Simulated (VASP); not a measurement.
## CoSi: relaxation of cell and atoms with PBEsol

Crystal: CoSi.

```
CELL_PARAMETERS angstrom
4.38583 0.00000 0.00000
0.00000 4.38583 0.00000
0.00000 0.00000 4.38583
ATOMIC_POSITIONS crystal
Co 0.14564 0.14564 0.14564
Co 0.35436 0.85436 0.64564
Co 0.64564 0.35436 0.85436
Co 0.85436 0.64564 0.35436
Si 0.84333 0.84333 0.84333
Si 0.65667 0.15667 0.34333
Si 0.34333 0.65667 0.15667
Si 0.15667 0.34333 0.65667
```

```json
{
 "Program": "VASP 6.6.1",
 "Task": "relaxation of cell and atoms",
 "Functional": "PBEsol",
 "Potentials or basis": "VASP PAW PBE potentials, release 64 (Co, Si)",
 "Cutoff": "600 eV",
 "k mesh": "8 × 8 × 8",
 "Occupations": "fermi-dirac, width 0.15 eV",
 "Spin": "no spin polarisation",
 "Dipole correction": "no",
 "Further INCAR settings": "ALGO = Normal; EDIFF = 1e-07; IBRION = 2; EDIFFG = -0.001; NSW = 80; ISIF = 3"
}
```

| Item | Value |
| --- | --- |
| Relaxed volume | 10.57 Å³/atom |
| Relaxed cell | a = 4.389 Å, b = 4.389 Å, c = 4.389 Å, α = 90.00°, β = 90.00°, γ = 90.00° |
| Space group after relaxing (to 0.1 Å) | P2_13 (No. 198) |
| Energy gained by relaxing | 0.0 meV/atom |
| Ionic steps | 12 |
| Pressure after relaxing | 0.0 GPa |
| Band gap on the k mesh | zero (bands 26 and 27 overlap by 0.22 eV) |

Step by step:
```
step  energy change (eV)  largest force (eV/Å)  pressure (GPa)  volume (Å³)
   1              0.0000                0.0057            0.46        84.36
   2              0.0002                0.0127           -0.60        84.74
   3             -0.0002                0.0087            0.00        84.52
   4             -0.0002                0.0088            0.00        84.53
   5             -0.0001                0.0107           -0.31        84.63
   6             -0.0002                0.0088           -0.01        84.53
   7             -0.0002                0.0059            0.03        84.53
   8             -0.0003                0.0020           -0.02        84.54
   9             -0.0003                0.0003           -0.06        84.54
  10             -0.0002                0.0030            0.10        84.50
  11             -0.0003                0.0008            0.03        84.53
  12             -0.0003                0.0005            0.01        84.53
```

Final structure:
```
CELL_PARAMETERS angstrom
4.38872 0.00000 0.00000
0.00000 4.38872 0.00000
0.00000 0.00000 4.38872
ATOMIC_POSITIONS crystal
Co 0.14549 0.14549 0.14549
Co 0.35451 0.85451 0.64549
Co 0.64549 0.35451 0.85451
Co 0.85451 0.64549 0.35451
Si 0.84330 0.84330 0.84330
Si 0.65670 0.15670 0.34330
Si 0.34330 0.65670 0.15670
Si 0.15670 0.34330 0.65670
```

Levels at points of the mesh, in eV from the Fermi level:
```
           k point  band 22  band 23  band 24  band 25  band 26  band 27  band 28  band 29  band 30  band 31
(0.00, 0.00, 0.00)    -1.09    -0.94    -0.94    -0.15    -0.15    -0.15     2.50     2.50     2.50     2.87
(0.50, 0.00, 0.00)    -1.22    -0.81    -0.81    -0.65    -0.65     0.90     0.90     1.45     1.45     4.25
(0.50, 0.50, 0.00)    -1.69    -1.18    -1.18    -0.18    -0.18     0.48     0.48     1.98     1.98     2.47
(0.50, 0.50, 0.50)    -1.42    -1.42    -1.42    -0.37    -0.37    -0.37    -0.37     5.47     5.47     5.47
```

Wall time 5.6 min on 1 thread of Intel(R) Xeon(R) 6975P-C (Granite Rapids) (shared host), peak memory 0.28 GiB.

Caveat: the PAW data sets were made with another functional, which shifts forces and pressure a little; the run has no spin polarisation. Spin polarisation is off, so any magnetic state and its effect on volume and gap are missing.
